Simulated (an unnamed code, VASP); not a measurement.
## BAs: VASP beside the unnamed code

```
CELL_PARAMETERS angstrom
0.00000 2.99876 2.99876
2.99876 0.00000 2.99876
2.99876 2.99876 0.00000
ATOMIC_POSITIONS crystal
B 0.00000 0.00000 0.00000
B 0.25000 0.25000 0.25000
As 0.50000 0.50000 0.50000
As 0.75000 0.75000 0.75000
```

Alike in both runs: functional PBE; k mesh 14 × 14 × 14; occupations gaussian, width 0.1 eV; no spin polarisation.

The unnamed code relaxed the structure, and its values are those at the end. VASP's run is a single point on that final structure, the one shown.

```csv
,VASP,unnamed code
version,VASP 6.6.1,unnamed code
potentials or method,"VASP PAW PBE potentials, release 64 (B, As)","scalar-relativistic, plane waves, PAW"
plane-wave cutoff (eV),520,420
valence electrons in the cell,16,36
```

The unnamed code gave:

```
gap on the k mesh at the Fermi level (eV) : none
pressure (GPa)                            : 0.0
```

Estimate VASP's values.

gap on the k mesh at the Fermi level (eV): none; pressure (GPa): 0.2.

A gap of «none» marks a metal or a gap that the smearing closes. VASP's potentials hold 16 valence electrons a cell and the unnamed code's 36, so a difference there can come from the potentials and not from the codes.

Run times:

- unnamed code: 26 s of wall time on 1 thread of an Arm Neoverse V2, started by `dft run input.yaml --threads 1 --pin off --max-ram 2560MiB --backend cpu --events-out ev --progress --plain --runs-dir out`.

Each time is that of a single run on a host shared with other jobs, which can slow it. The unnamed code's time covers its whole relaxation, of 4 steps. The unnamed code was a development build. These times show the scale of the cost.
